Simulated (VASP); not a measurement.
# Zn4O (P-3m1) in VASP: a series of runs, part 2 of 2

VASP 6.6.1. Earlier steps stand in the parts before.

## 3. Relaxation of cell and atoms, PBE

This run uses another cell than the first one, of 12.91 Å³/atom.

Contents of INCAR:

```
SYSTEM = Zn4O
PREC = Accurate ; ENCUT = 600
EDIFF = 1E-6 ; ISMEAR = 0
SIGMA = 0.2 ; LREAL = .False.
LASPH = .True. ; NELM = 80
ALGO = Normal ; ISIF = 3
LWAVE = .False. ; LCHARG = .False.
GGA = PE ; IBRION = 2
NSW = 36 ; EDIFFG = -0.08
```

Contents of KPOINTS:

```
regular mesh
0
Gamma
  6 6 2
  0 0 0
```

Contents of POSCAR:

```
Zn4O
1.0
    2.9000000000      0.0000000000      0.0000000000
   -1.4500000000      2.5114736700      0.0000000000
    0.0000000000      0.0000000000      8.8600000000
Zn O
4 1
Direct
    0.6666666700      0.3333333300      0.8700000000
    0.3333333300      0.6666666700      0.1300000000
    0.3333333300      0.6666666700      0.6200000000
    0.6666666700      0.3333333300      0.3800000000
    0.0000000000      0.0000000000      0.0000000000
```

Potentials or basis: VASP PAW PBE potentials, release 64 (Zn, O).

Launch:

```sh
$ cat potpaw_PBE.64/Zn/POTCAR potpaw_PBE.64/O/POTCAR > POTCAR
$ mpirun -np 1 vasp_std > vasp.out
```

OUTCAR:

```text
SYSTEM = Zn4O
   PREC = Accurate
   ENCUT = 600
   EDIFF = 1E-6
   ISMEAR = 0
   LREAL = .False.
   LASPH = .True.
   NELM = 80
   ISIF = 3
   GGA = PE
   IBRION = 2
   NSW = 36
   EDIFFG = -0.08

 ion  position               nearest neighbor table
   1  0.667  0.333  0.870-   5 2.03   5 2.03   5 2.03   3 2.78   3 2.78   3 2.78   2 2.85   2 2.85
                             2 2.85
   2  0.333  0.667  0.130-   5 2.03   5 2.03   5 2.03   4 2.78   4 2.78   4 2.78   1 2.85   1 2.85
                             1 2.85
   3  0.333  0.667  0.620-   4 2.71   4 2.71   4 2.71   1 2.78   1 2.78   1 2.78
   4  0.667  0.333  0.380-   3 2.71   3 2.71   3 2.71   2 2.78   2 2.78   2 2.78
   5  0.000  0.000  0.000-   1 2.03   2 2.03   2 2.03   1 2.03   1 2.03   2 2.03

  LATTYP: Found a hexagonal cell.
 ALAT       =     2.9000000000
 C/A-ratio  =     3.0551724138

  Lattice vectors:

 A1 = (   2.9000000000,   0.0000000000,   0.0000000000)
 A2 = (  -1.4500000000,   2.5114736700,   0.0000000000)
 A3 = (   0.0000000000,   0.0000000000,   8.8600000000)

Analysis of symmetry for initial positions (statically):
=====================================================================
 Subroutine PRICEL returns:
 Original cell was already a primitive cell.

 Routine SETGRP: Setting up the symmetry group for a
 hexagonal supercell.

 Subroutine GETGRP returns: Found 12 space group operations
 (whereof 12 operations were pure point group operations)
 out of a pool of 24 trial point group operations.

The static configuration has the point symmetry D_3d.

Analysis of symmetry for dynamics (positions and initial velocities):
=====================================================================
 Subroutine PRICEL returns:
 Original cell was already a primitive cell.

 Routine SETGRP: Setting up the symmetry group for a
 hexagonal supercell.

 Subroutine GETGRP returns: Found 12 space group operations
 (whereof 12 operations were pure point group operations)
 out of a pool of 24 trial point group operations.

The dynamic configuration has the point symmetry D_3d.

 Subroutine INISYM returns: Found 12 space group operations
 (whereof 12 operations are pure point group operations),
 and found     1 'primitive' translations

----------------------------------------------------------------------------------------

                                     Primitive cell

  volume of cell :      64.5298

  direct lattice vectors                    reciprocal lattice vectors
     2.900000000  0.000000000  0.000000000     0.344827586  0.199086300  0.000000000
    -1.450000000  2.511473670  0.000000000     0.000000000  0.398172600  0.000000000
     0.000000000  0.000000000  8.860000000     0.000000000  0.000000000  0.112866817

  length of vectors
     2.900000000  2.899999999  8.860000000     0.398172599  0.398172600  0.112866817

  position of ions in fractional coordinates (direct lattice)
     0.666666670  0.333333330  0.870000000
     0.333333330  0.666666670  0.130000000
     0.333333330  0.666666670  0.620000000
     0.666666670  0.333333330  0.380000000
     0.000000000  0.000000000  0.000000000

  ion indices of the primitive-cell ions
   primitive index   ion index
                 1           1
                 2           2
                 3           3
                 4           4
                 5           5

----------------------------------------------------------------------------------------

 KPOINTS: regular mesh

Automatic generation of k-mesh.
 Grid dimensions read from file:
 generate k-points for:    6    6    2

 Generating k-lattice:

  Cartesian coordinates                     Fractional coordinates (reciprocal lattice)
     0.057471264  0.033181050  0.000000000     0.166666667 -0.000000000  0.000000000
     0.000000000  0.066362100  0.000000000     0.000000000  0.166666667  0.000000000
     0.000000000  0.000000000  0.056433409     0.000000000  0.000000000  0.500000000

  Length of vectors
     0.066362100  0.066362100  0.056433409

  Shift w.r.t. Gamma in fractional coordinates (k-lattice)
     0.000000000  0.000000000  0.000000000

 Subroutine IBZKPT returns following result:
 ===========================================

 Found     14 irreducible k-points:

 Following reciprocal coordinates:
            Coordinates               Weight
  0.000000  0.000000  0.000000      1.000000
  0.166667  0.000000  0.000000      6.000000
  0.333333  0.000000  0.000000      6.000000
  0.500000 -0.000000  0.000000      3.000000
  0.166667  0.166667  0.000000      6.000000
  0.333333  0.166667  0.000000     12.000000
  0.333333  0.333333  0.000000      2.000000
  0.000000  0.000000  0.500000      1.000000
  0.166667  0.000000  0.500000      6.000000
  0.333333  0.000000  0.500000      6.000000
  0.500000 -0.000000  0.500000      3.000000
  0.166667  0.166667  0.500000      6.000000
  0.333333  0.166667  0.500000     12.000000
  0.333333  0.333333  0.500000      2.000000
   k-points           NKPTS =     14   k-points in BZ     NKDIM =     14   number of bands    NBANDS=     32
   number of dos      NEDOS =    301   number of ions     NIONS =      5
   total plane-waves  NPLWV =  41472
   dimension x,y,z NGX =    24 NGY =   24 NGZ =   72
   dimension x,y,z NGXF=    48 NGYF=   48 NGZF=  144
   ions per type =               4   1
   NGX,Y,Z   is equivalent  to a cutoff of  13.76, 13.76, 13.51 a.u.
   NGXF,Y,Z  is equivalent  to a cutoff of  27.52, 27.52, 27.02 a.u.
 SYSTEM =  Zn4O
   PREC   = accura    normal or accurate (medium, high low for compatibility)
   ISTART =      0    job   : 0-new  1-cont  2-samecut
   ICHARG =      2    charge: 1-file 2-atom 10-const
   ISPIN  =      1    spin polarized calculation?
   LNONCOLLINEAR =      F non collinear calculations
   LSORBIT =      F    spin-orbit coupling
   LASPH  =      T    aspherical Exc in radial PAW
   ENCUT  =  600.0 eV  44.10 Ry    6.64 a.u.   5.79  5.79 17.70*2*pi/ulx,y,z
   NELM   =     80;   NELMIN=  2; NELMDL= -5     # of ELM steps
   EDIFF  = 0.1E-05   stopping-criterion for ELM
   LREAL  =      F    real-space projection
   EDIFFG = -.8E-01   stopping-criterion for IOM
   NSW    =     36    number of steps for IOM
   IBRION =      2    ionic relax: 0-MD 1-quasi-New 2-CG
   NFREE  =      1    steps in history (QN), initial steepest desc. (CG)
   ISIF   =      3    stress and relaxation
   ISYM   =      2    0-nonsym 1-usesym 2-fastsym
   POTIM  = 0.5000    time-step for ionic-motion
   TEBEG  =    0.0;   TEEND  =   0.0 temperature during run
   PSTRESS=    0.0 pullay stress
   NELECT =      54.0000    total number of electrons
   NUPDOWN=      -1.0000    fix difference up-down
   EMIN   =  10.00;   EMAX   =-10.00  energy-range for DOS
   EFERMI =   0.00;   METHOD = LEGACY
   ISMEAR =     0;   SIGMA  =   0.20  broadening in eV -4-tet -1-fermi 0-gaus
   EFERMI_NEDOS =   21; number of points for ismear=-14 and -15
   IALGO  =     38    algorithm
   IMIX   =      4    mixing-type and parameters
     AMIX     =   0.40;   BMIX     =  1.00
     AMIX_MAG =   1.60;   BMIX_MAG =  1.00
  volume/ion in A,a.u.               =      12.91        87.09
  Fermi-wavevector in a.u.,A,eV,Ry     =   1.542716  2.915310 32.381491  2.379972
  Thomas-Fermi vector in A             =   2.648481
   LORBIT       =      0    0 simple, 1 ext, 2 COOP (PROOUT), +10 PAW based schemes
   GGA     = PE    functional components
   LHFCALC =     F    Hartree Fock is set to
   AEXX    =    0.0000 exact exchange contribution
   IVDW    =     0    specifies the selected vdW correction
   LEPSILON=     F    determine dielectric tensor
   LRPA    =     F    only Hartree local field effects (RPA)
 conjugate gradient relaxation of ions
 non-spin polarized calculation
 Gauss-broadening in eV      SIGMA  =   0.20
  energy-cutoff  :      600.00
  volume of cell :       64.53
 maximum number of plane-waves:      2165
 NGX is ok and might be reduce to    24

--------------------------------------- Ionic step        1  -------------------------------------------

 number of electron      54.0000037 magnetization

 Free energy of the ion-electron system (eV)
  ---------------------------------------------------
  ext. energy  EPLUGINS =         0.00000000
  ---------------------------------------------------
  free energy    TOTEN  =       -10.70597243 eV

  energy without entropy =      -10.66798504  energy(sigma->0) =      -10.68697874

------------------------ aborting loop because EDIFF is reached ----------------------------------------

  FORCE on cell =-STRESS in cart. coord.  units (eV):
  Direction    XX          YY          ZZ          XY          YZ          ZX
  --------------------------------------------------------------------------------------
  -------------------------------------------------------------------------------------
  Total        5.3864528      5.3864527      4.1276328      0.0000000      0.0000000     -0.0000000
  in kB      133.7374653    133.7374652    102.4828716      0.0000000      0.0000000     -0.0000000
  external PRESSURE =     123.3192674 kB  Pullay stress =       0.0000000 kB
[... 260 lines left out ...]
--------------------------------------- Ionic step        8  -------------------------------------------

 number of electron      54.0000018 magnetization

 Free energy of the ion-electron system (eV)
  ---------------------------------------------------
  ext. energy  EPLUGINS =         0.00000000
  ---------------------------------------------------
  free energy    TOTEN  =       -11.39190013 eV

  energy without entropy =      -11.36908945  energy(sigma->0) =      -11.38049479

 E-fermi :   2.9597     XC(G=0): -11.5208

 val. band max:        2.8578170159   @ k =   0.3333   0.0000   0.5000
 cond. band min:       3.0726405233   @ k =   0.3333   0.3333   0.5000
 fundamental gap:      0.2148235075
 Fermi energy:         2.9597000289

 k-point     1 :       0.0000    0.0000    0.0000
  band No.  band energies     occupation
      1     -16.4145      2.00000
      2      -6.1491      2.00000
      3      -5.8016      2.00000
      4      -4.8701      2.00000
      5      -4.4899      2.00000
      6      -4.4899      2.00000
[... 511 lines left out ...]
  FREE ENERGIE OF THE ION-ELECTRON SYSTEM (eV)
  ---------------------------------------------------
  free  energy   TOTEN  =       -11.3919001323 eV

  energy  without entropy=      -11.3690894507  energy(sigma->0) =      -11.38049479

 reached required accuracy - stopping structural energy minimisation
```

Wall time 3.2 min (1 thread of AMD EPYC 7R13 (Zen 3), shared host); peak memory 0.18 GiB.

What came out:

```
Free energy                           : -11.3919 eV
Relaxed volume                        : 13.68 Å³/atom
Relaxed cell                          : a = 3.020 Å, b = 3.020 Å, c = 8.660 Å, α = 90.00°, β = 90.00°, γ = 120.00°
Space group after relaxing (to 0.1 Å) : P-3m1 (No. 164)
Energy gained by relaxing             : 137.2 meV/atom
Ionic steps                           : 8
Pressure after relaxing               : -0.3 GPa
Largest force after relaxing          : 0.031 eV/Å
Band gap on the k mesh                : zero (bands 27 and 28 overlap by 0.73 eV)
```

Forces in eV/Å, atoms in the order of the input:
```
Zn   0.000  0.000  0.031
Zn   0.000  0.000 -0.031
Zn   0.000  0.000  0.008
Zn   0.000  0.000 -0.008
O    0.000  0.000  0.000
```

Step by step:
```tsv
step	energy change (eV)	largest force (eV/Å)	pressure (GPa)	volume (Å³)
1	0.0000	3.0436	12.33	64.53
2	-0.5080	0.1522	-6.11	74.26
3	-0.5605	0.5467	-3.01	71.67
4	-0.6452	0.2600	-1.42	69.84
5	-0.6692	0.3139	-0.04	68.43
6	-0.6698	0.3359	0.36	68.14
7	-0.6802	0.2121	0.10	68.24
8	-0.6859	0.0314	-0.27	68.40
```

Final structure:
```
Zn O
1.0
     3.02009    0.00000    0.00000
    -1.51004    2.61547    0.00000
     0.00000    0.00000    8.65976
Zn O
4 1
Direct
  0.66667 0.33333 0.84797
  0.33333 0.66667 0.15203
  0.33333 0.66667 0.61415
  0.66667 0.33333 0.38585
  0.00000 0.00000 0.00000
```

Caveat: the k points lie up to 0.40 Å⁻¹ apart in the final cell, too coarse for converged energies and pressures of a metal; semilocal functionals underestimate gaps, and a narrow one can read as zero.

## 4. Single point, PBE

This run uses another cell than the first one, of 13.51 Å³/atom.

Contents of INCAR:

```
SYSTEM = Zn4O
ALGO = Normal
EDIFF = 1E-6
ENCUT = 520
GGA = PE
ISIF = 2
ISMEAR = 0
LASPH = .True.
LCHARG = .False.
LREAL = .False.
LWAVE = .False.
NBANDS = 35
NELM = 100
PREC = Accurate
SIGMA = 0.1
```

Contents of KPOINTS:

```
k-points
0
Gamma
  12 12 4
  0 0 0
```

Contents of POSCAR:

```
Zn4O
1.0
    2.9719695168      0.0000000000      0.0000000000
   -1.4859847584      2.5738011008      0.0000000000
    0.0000000000      0.0000000000      8.8315155053
Zn O
4 1
Direct
    0.6666666667      0.3333333333      0.8498969112
    0.3333333333      0.6666666667      0.1501030888
    0.3333333333      0.6666666667      0.6166810594
    0.6666666667      0.3333333333      0.3833189406
    0.0000000000      0.0000000000      0.0000000000
```

Launch:

```sh
$ cat potpaw_PBE.64/Zn/POTCAR potpaw_PBE.64/O/POTCAR > POTCAR
$ mpirun -np 1 vasp_std > vasp.out
```

It took 2.7 min on 1 thread of AMD EPYC 7R13 (Zen 3), shared host; peak memory 0.24 GiB.

Results (log left out):

```yaml
Free_energy: -11.4243 eV
Pressure: 0.4 GPa
Largest_force: 0.035 eV/Å
Band_gap_on_the_k_mesh: zero (bands 27 and 28 overlap by 1.33 eV)
```

Forces in eV/Å, atoms in the order of the input:
```
Zn   0.000  0.000 -0.035
Zn   0.000  0.000  0.035
Zn   0.000  0.000  0.001
Zn   0.000  0.000 -0.001
O    0.000  0.000  0.000
```

Stress tensor (GPa, compression positive):
```
0.38 0.00 0.00
0.00 0.38 0.00
0.00 0.00 0.56
```

Levels at points of the mesh, in eV from the Fermi level:
| k point | band 25 | band 26 | band 27 | band 28 | band 29 | band 30 |
| --- | --- | --- | --- | --- | --- | --- |
| (0.00, 0.00, 0.00) | -4.24 | -2.34 | -2.34 | 2.05 | 2.73 | 9.77 |
| (0.50, 0.00, 0.00) | -2.98 | -2.97 | -1.75 | 0.31 | 1.79 | 1.80 |
| (0.00, 0.00, 0.50) | -2.34 | -2.34 | -2.21 | -0.18 | 5.71 | 6.33 |
| (0.50, 0.00, 0.50) | -3.03 | -2.58 | -0.99 | -0.75 | 0.68 | 3.64 |

## 5. Relaxation of cell and atoms, PBE

Contents of INCAR:

```
SYSTEM = Zn4O
  PREC = Accurate
  ENCUT = 600
  EDIFF = 1E-6
  ISMEAR = 0
  SIGMA = 0.1
  LREAL = .FALSE.
  LASPH = .TRUE.
  NELM = 60
  ALGO = Normal
  ISIF = 3
  LWAVE = .FALSE.
  LCHARG = .FALSE.
  GGA = PE
  IBRION = 2
  NSW = 100
  EDIFFG = -0.01
```

Contents of KPOINTS:

```
Automatic mesh
0
G
  12 12 4
  0 0 0
```

Contents of POSCAR:

```
Zn4O
1.0
    3.0008333038      0.0000000000      0.0000000000
   -1.5004166519      2.5987978736      0.0000000000
    0.0000000000      0.0000000000      8.6838241688
Zn O
4 1
Direct
    0.6666666667      0.3333333333      0.8488941950
    0.3333333333      0.6666666667      0.1511058050
    0.3333333333      0.6666666667      0.6145616216
    0.6666666667      0.3333333333      0.3854383784
    0.0000000000      0.0000000000      0.0000000000
```

Launch:

```sh
$ cat potpaw_PBE.64/Zn/POTCAR potpaw_PBE.64/O/POTCAR > POTCAR
$ mpirun -np 1 vasp_std > vasp.out
```

Wall time 9.5 min (1 thread of AMD EPYC 7R13 (Zen 3), shared host); peak memory 0.26 GiB.

It converged, with:

```
Free energy                           : -11.4261 eV
Relaxed volume                        : 13.55 Å³/atom
Relaxed cell                          : a = 2.975 Å, b = 2.975 Å, c = 8.842 Å, α = 90.00°, β = 90.00°, γ = 120.00°
Space group after relaxing (to 0.1 Å) : P-3m1 (No. 164)
Energy gained by relaxing             : 3.4 meV/atom
Ionic steps                           : 8
Pressure after relaxing               : 0.0 GPa
Largest force after relaxing          : 0.008 eV/Å
Band gap on the k mesh                : zero (bands 27 and 28 overlap by 1.33 eV)
```

Forces in eV/Å, atoms in the order of the input:
```
Zn   0.000  0.000  0.001
Zn   0.000  0.000 -0.001
Zn   0.000  0.000  0.008
Zn   0.000  0.000 -0.008
O    0.000  0.000  0.000
```

Step by step:
| step | energy change (eV) | largest force (eV/Å) | pressure (GPa) | volume (Å³) |
| --- | --- | --- | --- | --- |
| 1 | 0.0000 | 0.1642 | 0.54 | 67.72 |
| 2 | -0.0126 | 0.0786 | -0.48 | 68.16 |
| 3 | -0.0140 | 0.1115 | -0.86 | 68.37 |
| 4 | -0.0169 | 0.0139 | 0.05 | 67.72 |
| 5 | -0.0169 | 0.0149 | 0.02 | 67.74 |
| 6 | -0.0169 | 0.0159 | 0.00 | 67.75 |
| 7 | -0.0170 | 0.0108 | 0.02 | 67.76 |
| 8 | -0.0170 | 0.0075 | 0.01 | 67.77 |

Final structure:
```xyz
5
Lattice="2.9750 0.0000 0.0000 -1.4875 2.5764 0.0000 0.0000 0.0000 8.8417" Properties=species:S:1:pos:R:3 pbc="T T T"
Zn    1.4875    0.8588    7.5129
Zn    0.0000    1.7176    1.3288
Zn    0.0000    1.7176    5.4514
Zn    1.4875    0.8588    3.3903
O     0.0000    0.0000    0.0000
```

Levels at points of the mesh, in eV from the Fermi level:
```csv
k point,band 25,band 26,band 27,band 28,band 29,band 30
"(0.00, 0.00, 0.00)",-4.22,-2.32,-2.32,2.05,2.73,9.76
"(0.50, 0.00, 0.00)",-2.97,-2.96,-1.75,0.32,1.78,1.80
"(0.00, 0.00, 0.50)",-2.32,-2.32,-2.20,-0.19,5.71,6.31
"(0.50, 0.00, 0.50)",-3.00,-2.57,-0.98,-0.75,0.68,3.63
```

## 6. Overview

| task | cell | k mesh | cutoff (eV) | smearing | gap on the mesh (eV) | pressure (GPa) | relaxed volume (Å³/atom) | largest force (eV/Å) |
| --- | --- | --- | --- | --- | --- | --- | --- | --- |
| single point | a = 3.001, b = 3.001, c = 8.684 Å, angles 90.0, 90.0, 120.0°, 5 atoms, atomic positions A | 6 × 6 × 2 | 520 | gaussian 0.2 eV | none | 0.7 | - | 0.08 |
| relaxation of cell and atoms | relaxed from a = 2.900, b = 2.900, c = 8.860 Å, angles 90.0, 90.0, 120.0°, 5 atoms, atomic positions B | 6 × 6 × 2 | 600 | gaussian 0.2 eV | none | -0.3 | 13.68 | 0.03 |
| single point | a = 2.972, b = 2.972, c = 8.832 Å, angles 90.0, 90.0, 120.0°, 5 atoms, atomic positions C | 12 × 12 × 4 | 520 | gaussian 0.1 eV | none | 0.4 | - | 0.04 |
| relaxation of cell and atoms | relaxed from a = 3.001, b = 3.001, c = 8.684 Å, angles 90.0, 90.0, 120.0°, 5 atoms, atomic positions A | 12 × 12 × 4 | 600 | gaussian 0.1 eV | none | 0.0 | 13.55 | 0.01 |

Alike in all rows: level PBE; potentials or basis VASP PAW PBE potentials, release 64 (Zn, O); no spin polarisation.

Caveats: some runs use coarse meshes; semilocal functionals underestimate gaps, and a narrow one can read as zero (at least some runs).

Absolute energies hang on the potentials; compare differences alone.

The gap in the log of VASP goes by the Fermi energy; the results here count the filled bands.